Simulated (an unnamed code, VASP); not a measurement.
# One calculation of Ir, two programs

```
CELL_PARAMETERS angstrom
2.70838 0.00000 0.00000
0.00000 6.63415 0.00000
0.00000 0.00000 24.38211
ATOMIC_POSITIONS crystal
Ir 0.50000 0.66667 0.30760
Ir 0.00000 0.33333 0.33967
Ir 0.50000 0.00000 0.37174
Ir 0.00000 0.66667 0.40380
Ir 0.50000 0.33333 0.43587
Ir 0.00000 0.00000 0.46793
Ir 0.50000 0.66667 0.50000
Ir 0.00000 0.33333 0.53207
Ir 0.50000 0.00000 0.56413
Ir 0.00000 0.66667 0.59620
Ir 0.50000 0.33333 0.62826
Ir 0.00000 0.00000 0.66033
Ir 0.50000 0.66667 0.69240
```

Alike in both runs: task single point; functional PBEsol; k mesh 13 × 5 × 1; occupations gaussian, width 0.1 eV; no spin polarisation.

|  | VASP | unnamed code |
| --- | --- | --- |
| version | VASP 6.6.1 | unnamed code |
| potentials or method | VASP PAW PBE potentials, release 64 (Ir) | scalar-relativistic, plane waves, PAW |
| plane-wave cutoff (eV) | 520 | 420 |
| valence electrons in the cell | 117 | 221 |

The unnamed code gave:

```
gap on the k mesh at the Fermi level (eV)  : none
rms of the force components (eV/Å)         : 0.452
work function, face that differs most (eV) : 5.40
```

Question: What did VASP give for the same quantities?

Answer: gap on the k mesh at the Fermi level (eV): none; rms of the force components (eV/Å): 0.443; work function, face that differs most (eV): 5.40.

VASP's potentials were made for PBE, not for PBEsol. Atom by atom the forces differ by 0.017 eV/Å (rms over components). A gap of «none» marks a metal or a gap that the smearing closes. VASP's potentials hold 117 valence electrons a cell and the unnamed code's 221, so a difference there can come from the potentials and not from the codes.

Neither program's run includes spin-orbit coupling.

How long it took:

|  | VASP | unnamed code |
| --- | --- | --- |
| wall time | not given | 22 s |
| run on | 1 core | 8 threads |
| processor | Intel Xeon 8259CL | Arm Neoverse V1 |
| launch command | `mpirun -np 1 vasp_std > vasp.out` | `dft run input.yaml --threads 8 --pin off --max-ram 15360MiB --backend cpu --events-out ev --progress --plain --runs-dir out` |

Each run was timed once on a host shared with other jobs, which can slow it. A time includes anything else that the run computed. The unnamed code was a development build. These times show the scale of the cost.
